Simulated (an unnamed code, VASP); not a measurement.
One calculation of Sc3Al, two programs

```
CELL_PARAMETERS angstrom
3.18309 0.00000 0.00000
-1.59155 2.75664 0.00000
0.00000 0.00000 9.94911
ATOMIC_POSITIONS crystal
Sc 0.00000 0.00000 0.00000
Sc 0.66667 0.33333 0.73091
Sc 0.66667 0.33333 0.26909
Al 0.00000 0.00000 0.50000
```

Change from the starting cell: species swapped into the Mg3Zn type (P-6m2, No. 187).

Alike in both runs: task single point; functional PBE; k mesh 6 × 6 × 2; occupations gaussian, width 0.1 eV; no spin polarisation.

|  | VASP | unnamed code |
| --- | --- | --- |
| version | VASP 6.6.1 | unnamed code |
| potentials or method | VASP PAW PBE potentials, release 64 (Sc_sv, Al), cutoff 520 eV | scalar-relativistic, plane waves, PAW |
| valence electrons in the cell | 36 | 36 |

The unnamed code gave:

- gap on the k mesh at the Fermi level (eV): none
- pressure (GPa): 3.1
- traceless stress, the component that is largest in VASP (GPa): -0.34
- rms of the force components (eV/Å): 0.116

What did VASP give for the same quantities?

gap on the k mesh at the Fermi level (eV): none; pressure (GPa): 3.2; traceless stress, the component that is largest in VASP (GPa): -0.32; rms of the force components (eV/Å): 0.116.

Atom by atom the forces differ by 0.001 eV/Å (rms over components). A gap of «none» marks a metal or a gap that the smearing closes.

The k mesh is coarse, so the values compare programs but aren't converged.

How long it took:

|  | VASP | unnamed code |
| --- | --- | --- |
| wall time | not given | 2.2 s |
| run on | 1 core | 1 thread |
| processor | Intel Xeon Platinum 8259CL (Skylake/Cascade Lake) | Arm Neoverse V1 |
| launch command | `mpirun -np 1 vasp_std > vasp.out` | `dft run input.yaml --threads 1 --pin off --max-ram 2560MiB --backend cpu --events-out ev --progress --plain --runs-dir out` |

Each time is that of a single run on a host shared with other jobs, which can slow it. A run may also have computed things that aren't shown. The unnamed code was a development build.
